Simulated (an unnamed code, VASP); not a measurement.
## One calculation of Ta2C, two programs

```
Ta C
1.0
     3.50728    0.00000    0.00000
     0.00000    3.50728    0.00000
     0.00000    0.00000    6.49842
Ta C
4 2
Direct
  0.00000 0.00000 0.00000
  0.50000 0.50000 0.00000
  0.00000 0.50000 0.36812
  0.50000 0.00000 0.63188
  0.00000 0.50000 0.72602
  0.50000 0.00000 0.27398
```

Alike in both runs: functional r2SCAN; k mesh 6 × 6 × 4; occupations gaussian, width 0.1 eV; no spin polarisation.

The unnamed code relaxed the structure, and its values are those at the end. VASP's run is a single point on that final structure, the one shown.

|  | VASP | unnamed code |
| --- | --- | --- |
| version | VASP 6.6.1 | unnamed code |
| potentials or method | VASP PAW PBE potentials, release 64 (Ta_pv, C) | scalar-relativistic, plane waves, PAW |
| plane-wave cutoff (eV) | 520 | 500 |
| valence electrons in the cell | 52 | 60 |

|  | VASP | unnamed code | unnamed code less VASP |
| --- | --- | --- | --- |
| gap on the k mesh at the Fermi level (eV) | none | none | - |
| pressure (GPa) | 1.3 | 0.1 | -1.26 |
| rms of the force components (eV/Å) | 0.018 | 0.006 | -0.0127 |

VASP's potentials were made for PBE, not for r2SCAN. A gap of «none» marks a metal or a gap that the smearing closes. VASP's potentials hold 52 valence electrons a cell and the unnamed code's 60, so a difference there can come from the potentials and not from the codes.

Spin-orbit coupling is off throughout.

Cost of the runs:

|  | unnamed code | VASP |
| --- | --- | --- |
| wall time | 139 s | not given |
| run on | 1 thread | 1 core |
| processor | Arm Neoverse V1 | Intel Xeon 8259CL |
| launch command | `dft run input.yaml --threads 1 --pin off --max-ram 3072MiB --backend cpu --events-out ev --progress --plain --runs-dir out` | `mpirun -np 1 vasp_std > vasp.out` |

Each run was timed once on a host shared with other jobs, which can slow it. The unnamed code's time covers its whole relaxation, of 9 steps. The unnamed code was a development build.
